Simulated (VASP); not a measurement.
A run of VASP 6.6.1 is set up as follows.

File INCAR:

```
PREC = Accurate
ENCUT = 520
EDIFF = 1E-7
ISMEAR = 0
SIGMA = 0.02
LREAL = F
LASPH = T
NELM = 80
ALGO = Normal
ISIF = 2
LWAVE = F
LCHARG = F
GGA = CA
NBANDS = 45
```

The input KPOINTS:

```
Automatic mesh
0
Gamma
  6 6 6
```

The input POSCAR:

```
LiNbO3
1.0
    2.4436226968     -4.5952017601     -0.0261198264
    2.4436226968      4.5952017601     -0.0261198264
   -1.2092054453      0.0000000000      4.4765641353
Li Nb O
2 2 6
Direct
    0.3577150853      0.6422849147      0.5000000000
    0.6422849147      0.3577150853      0.5000000000
    0.1585467940      0.8414532060      0.0000000000
    0.8414532060      0.1585467940      0.0000000000
    0.7735616903      0.7735616903      0.7697727846
    0.2264383097      0.2264383097      0.2302272154
    0.0552773854      0.4451130357      0.7507095616
    0.5548869643      0.9447226146      0.2492904384
    0.9447226146      0.5548869643      0.2492904384
    0.4451130357      0.0552773854      0.7507095616
```

Potentials or basis: VASP PAW LDA potentials, release 64 (Li_sv, Nb_sv, O).

Run with:

```console
$ cat potpaw_LDA.64/Li_sv/POTCAR potpaw_LDA.64/Nb_sv/POTCAR potpaw_LDA.64/O/POTCAR > POTCAR
$ mpirun -np 1 vasp_std > vasp.out
```

(1) Predict the largest force.

(2) Predict the band gap on the k mesh.

## Answers

(1) 0.034 eV/Å.

(2) 2.98 eV (least direct gap 3.08 eV).

Cost: the LDA single point behind this (10 atoms in its input) took 6 min of wall time on one MPI rank of Intel Xeon Platinum 8259CL (Skylake/Cascade Lake). The host was shared, so the time is rough.
